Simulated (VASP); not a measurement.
# Hf in VASP: single point with PBE

Aim: the single point of Hf with PBE.

All numbers are computed with VASP 6.6.1; they aren't measurements. Logs are shortened: lines on timing, memory, paths and dates and some standing lists are left out, and cuts for length are marked.

**1. The cell of the first run**

The cell holds a slab with vacuum, 12 atoms: a = 6.244 Å, b = 6.244 Å, c = 24.166 Å, α = 90.00°, β = 90.00°, γ = 120.00°.

**2. Single point, PBE**

The input, INCAR:

```
PREC = Accurate ; ENCUT = 400
EDIFF = 1E-6 ; ISMEAR = 1
SIGMA = 0.1 ; LREAL = F
LASPH = T ; NELM = 120
ALGO = Normal ; ISIF = 2
LWAVE = F ; LCHARG = T
LDIPOL = T ; IDIPOL = 3
DIPOL = 0.5 0.5 0.629 ; GGA = PE
LELF = T ; LVHAR = T
LVACPOTAV = T ; NBANDS = 72
GGA_COMPAT = F ; NELMDL = -8
```

The input, KPOINTS:

```
regular mesh
0
Gamma
  6 6 1
```

The input, POSCAR:

```
Hf
1.0
    5.4073333126      3.1219253436      0.0000000000
   -5.4073333126      3.1219253436      0.0000000000
    0.0000000000      0.0000000000     24.1655978778
Hf
12
Direct
    0.0000000000      0.0000000000      0.5198775583
   -0.0017132777      0.4831247525      0.5244836670
    0.4848380302      0.0017132777      0.5244836670
    0.5168752475      0.5151619698      0.5244836670
    0.1619822751      0.8258780615      0.6316086267
    0.1741219385      0.3361042136      0.6316086267
    0.6638957864      0.8380177249      0.6316086267
    0.6666666667      0.3333333333      0.6305004579
    0.0000000000      0.0000000000      0.7317384209
   -0.0028776030      0.4943696140      0.7318740472
    0.4972472170      0.0028776030      0.7318740472
    0.5056303860      0.5027527830      0.7318740472
```

Potentials or basis: VASP PAW PBE potentials, release 64 (Hf_pv).

On the command line:

```bash
$ cat potpaw_PBE.64/Hf_pv/POTCAR > POTCAR
$ mpirun -np 1 vasp_std > vasp.out
```

OUTCAR:

```text
PREC = Accurate
   ENCUT = 400
   EDIFF = 1E-6
   ISMEAR = 1
   LREAL = F
   LASPH = T
   NELM = 120
   ISIF = 2
   GGA = PE
   NELMDL = -8

 ion  position               nearest neighbor table
   1  0.000  0.000  0.520-   4 3.02   3 3.02   2 3.02   4 3.22   2 3.22   3 3.22   6 3.25   7 3.25
                             5 3.25
   2  0.998  0.483  0.524-   1 3.02   3 3.11   4 3.11   6 3.12   8 3.13   3 3.14   4 3.14   5 3.18
                             1 3.22
   3  0.485  0.002  0.524-   1 3.02   2 3.11   4 3.11   5 3.12   8 3.13   2 3.14   4 3.14   7 3.18
                             1 3.22
   4  0.517  0.515  0.524-   1 3.02   3 3.11   2 3.11   7 3.12   8 3.13   2 3.14   3 3.14   6 3.18
                             1 3.22
   5  0.162  0.826  0.632-  10 3.01   9 3.03  11 3.03   8 3.08   7 3.10   6 3.10   3 3.12   6 3.15
                             7 3.15   8 3.16   2 3.18   1 3.25
   6  0.174  0.336  0.632-  12 3.01   9 3.03  10 3.03   8 3.08   7 3.10   5 3.10   2 3.12   7 3.15
                             5 3.15   8 3.16   4 3.18   1 3.25
   7  0.664  0.838  0.632-  11 3.01   9 3.03  12 3.03   8 3.08   6 3.10   5 3.10   4 3.12   6 3.15
                             5 3.15   8 3.16   3 3.18   1 3.25
   8  0.667  0.333  0.631-  10 3.03  11 3.03  12 3.03   7 3.08   5 3.08   6 3.08   2 3.13   3 3.13
                             4 3.13   6 3.16   5 3.16   7 3.16
   9  0.000  0.000  0.732-   6 3.03   7 3.03   5 3.03  12 3.10  11 3.10  10 3.10  12 3.15  10 3.15
                            11 3.15
  10  0.997  0.494  0.732-   5 3.01   6 3.03   8 3.03  11 3.10  12 3.10   9 3.10   9 3.15  11 3.15
                            12 3.15
  11  0.497  0.003  0.732-   7 3.01   5 3.03   8 3.03  10 3.10  12 3.10   9 3.10   9 3.15  10 3.15
                            12 3.15
  12  0.506  0.503  0.732-   6 3.01   7 3.03   8 3.03  11 3.10  10 3.10   9 3.10   9 3.15  10 3.15
                            11 3.15

  LATTYP: Found a hexagonal cell.
 ALAT       =     6.2438506872
 C/A-ratio  =     3.8703036136

  Lattice vectors:

 A1 = (   5.4073333126,   3.1219253436,   0.0000000000)
 A2 = (  -5.4073333126,   3.1219253436,   0.0000000000)
 A3 = (   0.0000000000,   0.0000000000,  24.1655978778)

Analysis of symmetry for initial positions (statically):
=====================================================================
 Subroutine PRICEL returns:
 Original cell was already a primitive cell.

 Routine SETGRP: Setting up the symmetry group for a
 hexagonal supercell.

 Subroutine GETGRP returns: Found  3 space group operations
 (whereof  3 operations were pure point group operations)
 out of a pool of 24 trial point group operations.

The static configuration has the point symmetry C_3 .

Analysis of symmetry for dynamics (positions and initial velocities):
=====================================================================
 Subroutine PRICEL returns:
 Original cell was already a primitive cell.

 Routine SETGRP: Setting up the symmetry group for a
 hexagonal supercell.

 Subroutine GETGRP returns: Found  3 space group operations
 (whereof  3 operations were pure point group operations)
 out of a pool of 24 trial point group operations.

The dynamic configuration has the point symmetry C_3 .

 Subroutine INISYM returns: Found  3 space group operations
 (whereof  3 operations are pure point group operations),
 and found     1 'primitive' translations

----------------------------------------------------------------------------------------

                                     Primitive cell

  volume of cell :     815.8930

  direct lattice vectors                    reciprocal lattice vectors
     5.407333313  3.121925344  0.000000000     0.092467020  0.160157577  0.000000000
    -5.407333313  3.121925344  0.000000000    -0.092467020  0.160157577  0.000000000
     0.000000000  0.000000000 24.165597878     0.000000000  0.000000000  0.041381140

  length of vectors
     6.243850687  6.243850687 24.165597878     0.184934041  0.184934041  0.041381140

  position of ions in fractional coordinates (direct lattice)
     0.000000000  0.000000000  0.519877558
     0.998286722  0.483124752  0.524483667
     0.484838030  0.001713278  0.524483667
     0.516875248  0.515161970  0.524483667
     0.161982275  0.825878061  0.631608627
     0.174121939  0.336104214  0.631608627
     0.663895786  0.838017725  0.631608627
     0.666666667  0.333333333  0.630500458
     0.000000000  0.000000000  0.731738421
     0.997122397  0.494369614  0.731874047
[... 35 lines left out ...]

  Shift w.r.t. Gamma in fractional coordinates (k-lattice)
     0.000000000  0.000000000  0.000000000

 Subroutine IBZKPT returns following result:
 ===========================================

 Found      8 irreducible k-points:

 Following reciprocal coordinates:
            Coordinates               Weight
  0.000000  0.000000  0.000000      1.000000
  0.166667  0.000000  0.000000      6.000000
  0.333333  0.000000  0.000000      6.000000
  0.500000 -0.000000  0.000000      3.000000
  0.166667  0.166667  0.000000      6.000000
  0.333333  0.166667  0.000000      6.000000
 -0.333333  0.500000  0.000000      6.000000
  0.333333  0.333333  0.000000      2.000000
   k-points           NKPTS =      8   k-points in BZ     NKDIM =      8   number of bands    NBANDS=     72
   number of dos      NEDOS =    301   number of ions     NIONS =     12
   total plane-waves  NPLWV = 282240
   dimension x,y,z NGX =    42 NGY =   42 NGZ =  160
   dimension x,y,z NGXF=    84 NGYF=   84 NGZF=  320
   ions per type =              12
   NGX,Y,Z   is equivalent  to a cutoff of  11.18, 11.18, 11.01 a.u.
   NGXF,Y,Z  is equivalent  to a cutoff of  22.37, 22.37, 22.01 a.u.
 SYSTEM =  unknown system
   PREC   = accura    normal or accurate (medium, high low for compatibility)
   ISTART =      0    job   : 0-new  1-cont  2-samecut
   ICHARG =      2    charge: 1-file 2-atom 10-const
   ISPIN  =      1    spin polarized calculation?
   LNONCOLLINEAR =      F non collinear calculations
   LSORBIT =      F    spin-orbit coupling
   LASPH  =      T    aspherical Exc in radial PAW
   ENCUT  =  400.0 eV  29.40 Ry    5.42 a.u.  10.18 10.18 39.41*2*pi/ulx,y,z
   NELM   =    120;   NELMIN=  2; NELMDL= -8     # of ELM steps
   EDIFF  = 0.1E-05   stopping-criterion for ELM
   LREAL  =      F    real-space projection
   EDIFFG = 0.1E-04   stopping-criterion for IOM
   NSW    =      0    number of steps for IOM
   IBRION =     -1    ionic relax: 0-MD 1-quasi-New 2-CG
   NFREE  =      0    steps in history (QN), initial steepest desc. (CG)
   ISIF   =      2    stress and relaxation
   ISYM   =      2    0-nonsym 1-usesym 2-fastsym
   POTIM  = 0.5000    time-step for ionic-motion
   TEBEG  =    0.0;   TEEND  =   0.0 temperature during run
   PSTRESS=    0.0 pullay stress
   NELECT =     120.0000    total number of electrons
   NUPDOWN=      -1.0000    fix difference up-down
   EMIN   =  10.00;   EMAX   =-10.00  energy-range for DOS
   EFERMI =   0.00;   METHOD = LEGACY
   ISMEAR =     1;   SIGMA  =   0.10  broadening in eV -4-tet -1-fermi 0-gaus
   EFERMI_NEDOS =   21; number of points for ismear=-14 and -15
   IALGO  =     38    algorithm
   IMIX   =      4    mixing-type and parameters
     AMIX     =   0.40;   BMIX     =  1.00
     AMIX_MAG =   1.60;   BMIX_MAG =  1.00
  volume/ion in A,a.u.               =      67.99       458.83
  Fermi-wavevector in a.u.,A,eV,Ry     =   0.864153  1.633013 10.160302  0.746761
  Thomas-Fermi vector in A             =   1.982208
   LORBIT       =      0    0 simple, 1 ext, 2 COOP (PROOUT), +10 PAW based schemes
   GGA     = PE    functional components
   LHFCALC =     F    Hartree Fock is set to
   AEXX    =    0.0000 exact exchange contribution
   IVDW    =     0    specifies the selected vdW correction
   LEPSILON=     F    determine dielectric tensor
   LRPA    =     F    only Hartree local field effects (RPA)
 non-spin polarized calculation
 Methfessel and Paxton  Order N= 1 SIGMA  =   0.10
  energy-cutoff  :      400.00
  volume of cell :      815.89
 maximum number of plane-waves:     14856
 NGX is ok and might be reduce to    42
   NGX = 21   NGY = 21   NGZ = 79

 dipolmoment           0.000000      0.000000     -0.158545 electrons x Angstroem

 number of electron     120.0000004 magnetization

 dipolmoment           0.000000      0.000000      0.033329 electrons x Angstroem

 Free energy of the ion-electron system (eV)
  ---------------------------------------------------
  ext. energy  EPLUGINS =         0.00000000
  ---------------------------------------------------
  free energy    TOTEN  =      -111.17991427 eV

  energy without entropy =     -111.17608716  energy(sigma->0) =     -111.17863856

 E-fermi :  -1.2040     XC(G=0):  -4.4977

 val. band max:       -1.2201777676   @ k =   0.0000   0.0000   0.0000
 cond. band min:      -1.1865017477   @ k =   0.5000  -0.0000   0.0000
 fundamental gap:      0.0336760199
 Fermi energy:        -1.2039516141

 k-point     1 :       0.0000    0.0000    0.0000
  band No.  band energies     occupation
      1     -32.2098      2.00000
      2     -32.2098      2.00000
      3     -32.1637      2.00000
      4     -32.1440      2.00000
      5     -32.1440      2.00000
      6     -32.1324      2.00000
[... 589 lines left out ...]
     71      -0.1730     -0.00000
     72      -0.1449     -0.00000

------------------------ aborting loop because EDIFF is reached ----------------------------------------

  FORCE on cell =-STRESS in cart. coord.  units (eV):
  Direction    XX          YY          ZZ          XY          YZ          ZX
  --------------------------------------------------------------------------------------
  -------------------------------------------------------------------------------------
  Total       -1.0052176     -1.0052176     -2.5481143      0.0000000      0.0000000      0.0000000
  in kB       -1.9739560     -1.9739560     -5.0037579      0.0000001      0.0000000      0.0000000
  external PRESSURE =      -2.9838899 kB  Pullay stress =       0.0000000 kB

 VOLUME and BASIS-vectors are now :
 -----------------------------------------------------------------------------
  energy-cutoff  :      400.00
  volume of cell :      815.89
      direct lattice vectors                 reciprocal lattice vectors
     5.407333313  3.121925344  0.000000000     0.092467020  0.160157577  0.000000000
    -5.407333313  3.121925344  0.000000000    -0.092467020  0.160157577  0.000000000
     0.000000000  0.000000000 24.165597878     0.000000000  0.000000000  0.041381140

 POSITION                                       TOTAL-FORCE (eV/Angst)
 -----------------------------------------------------------------------------------
      0.00000      0.00000     12.56315         0.000000     -0.000000      0.579786
      2.78565      4.62486     12.67446        -0.412663      0.222361      0.242076
      2.61242      1.51898     12.67446         0.398902      0.246196      0.242076
      0.00926      3.22194     12.67446         0.013761     -0.468557      0.242076
     -3.58991      3.08403     15.26320        -0.148678     -0.020589     -0.502082
     -0.87589      1.59289     15.26320         0.092169     -0.118465     -0.502082
     -0.94154      4.68886     15.26320         0.056509      0.139053     -0.502082
      1.80244      3.12193     15.23642         0.000000     -0.000000     -0.224839
      0.00000      0.00000     17.68290         0.000000     -0.000000      0.072061
      2.71855      4.65633     17.68617        -0.058851      0.045213      0.117670
      2.67322      1.56135     17.68617         0.068581      0.028360      0.117670
      0.01556      3.14810     17.68617        -0.009730     -0.073573      0.117670
 -----------------------------------------------------------------------------------
    total drift:                               -0.000000      0.000000     -0.001465

  FREE ENERGIE OF THE ION-ELECTRON SYSTEM (eV)
  ---------------------------------------------------
  free  energy   TOTEN  =      -111.1799142664 eV

  energy  without entropy=     -111.1760871566  energy(sigma->0) =     -111.17863856

 vacuum level on the upper side and lower side of the slab         3.171         2.991
```

Run time: 36 min. Hardware: 1 thread of Oxide Virtual Turin-like, shared host; peak memory 0.63 GiB.

What came out:

```yaml
Free_energy: -111.1799 eV
Largest_force: 0.580 eV/Å
Band_gap_on_the_k_mesh: zero (bands 60 and 61 overlap by 0.65 eV)
```

Forces in eV/Å, atoms in the order of the input:
```
Hf   0.000  0.000  0.580
Hf  -0.413  0.222  0.242
Hf   0.399  0.246  0.242
Hf   0.014 -0.469  0.242
Hf  -0.149 -0.021 -0.502
Hf   0.092 -0.118 -0.502
Hf   0.057  0.139 -0.502
Hf   0.000  0.000 -0.225
Hf   0.000  0.000  0.072
Hf  -0.059  0.045  0.118
Hf   0.069  0.028  0.118
Hf  -0.010 -0.074  0.118
```

Caveat: spin-orbit coupling is left out, which moves the levels of the heavy elements.

The gap in the log of VASP goes by the Fermi energy; the results here count the filled bands.